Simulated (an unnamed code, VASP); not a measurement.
One calculation of Zn, two programs

File INCAR:

```
SYSTEM = Zn
PREC = Accurate
ENCUT = 500
EDIFF = 1E-7
ISMEAR = -1
SIGMA = 0.05
LREAL = .False.
LASPH = .True.
NELM = 120
ALGO = Normal
ISIF = 3
LWAVE = .False.
LCHARG = .False.
IBRION = 2
NSW = 80
EDIFFG = -0.01
GGA_COMPAT = .False.
NELMIN = 4
```

File KPOINTS:

```
Automatic mesh
0
Gamma
  17 17 8
  0 0 0
```

Contents of POSCAR:

```
Zn
1.0
    2.6648000000      0.0000000000      0.0000000000
   -1.3324000000      2.3077844960      0.0000000000
    0.0000000000      0.0000000000      4.9467000000
Zn
2
Direct
    0.3333333333      0.6666666667      0.2500000000
    0.6666666667      0.3333333333      0.7500000000
```

Input for the unnamed code:

```yaml
crystal:
  lattice:
    - [2.6648, 0.0, 0.0]
    - [-1.3324, 2.307784496, 0.0]
    - [0.0, 0.0, 4.9467]
  atoms:
    - { symbol: Zn, position: [0.3333333333, 0.6666666667, 0.25] }
    - { symbol: Zn, position: [0.6666666667, 0.3333333333, 0.75] }
basis:
  ecutwfc: 420
  xc_grid: 2
hamiltonian:
  xc: lda
  pseudopotentials: { kind: paw, paw: { folder: soft_1 } }
kpoints:
  mp_grid: { grid: [17, 17, 8] }
scf:
  occupations: { method: fermi_dirac, width: 0.05 }
  max_iter: 150
output:
  forces: true
  stress: true
relax:
  f_tol: 0.01
  max_steps: 60
  cell: {}
checkpoint:
  write: "../lda.run"
  compress: false
  write_wavefunctions: false
  write_every: 100000
```

Alike in both runs: task relaxation of cell and atoms; functional LDA; k mesh 17 × 17 × 8; occupations fermi-dirac, width 0.05 eV; no spin polarisation.

```csv
,VASP,unnamed code
version,VASP 6.6.1,unnamed code
potentials or method,"VASP PAW LDA potentials, release 64 (Zn)",plane-wave PAW DFT
plane-wave cutoff (eV),500,420
valence electrons in the cell,24,24
```

The unnamed code gave:

* relaxed volume (Å³/atom): 13.42
* relaxed length of the cell vector where the two differ most in proportion (Å): 2.597

Problem. Estimate VASP's values.

Solution. Relaxed volume (Å³/atom): 13.50; relaxed length of the cell vector where the two differ most in proportion (Å): 2.604.

The unnamed code warns that its potentials were made for another functional, while VASP's fit it. LDA's correlation is that of Perdew and Zunger in VASP and of Perdew and Wang (1992) in the unnamed code.

Cost of the runs:

- unnamed code: 7.6 s of wall time on 2 threads of an AMD EPYC 7R13 (Zen 3), started by `dft run input.yaml --threads 2 --pin off --max-ram 30146MiB --backend cpu --events-out ev --progress --plain --runs-dir out`.

Each time is that of a single run on a shared host, so it is rough. The unnamed code's time covers its whole relaxation, of 6 steps. The unnamed code was a development build.
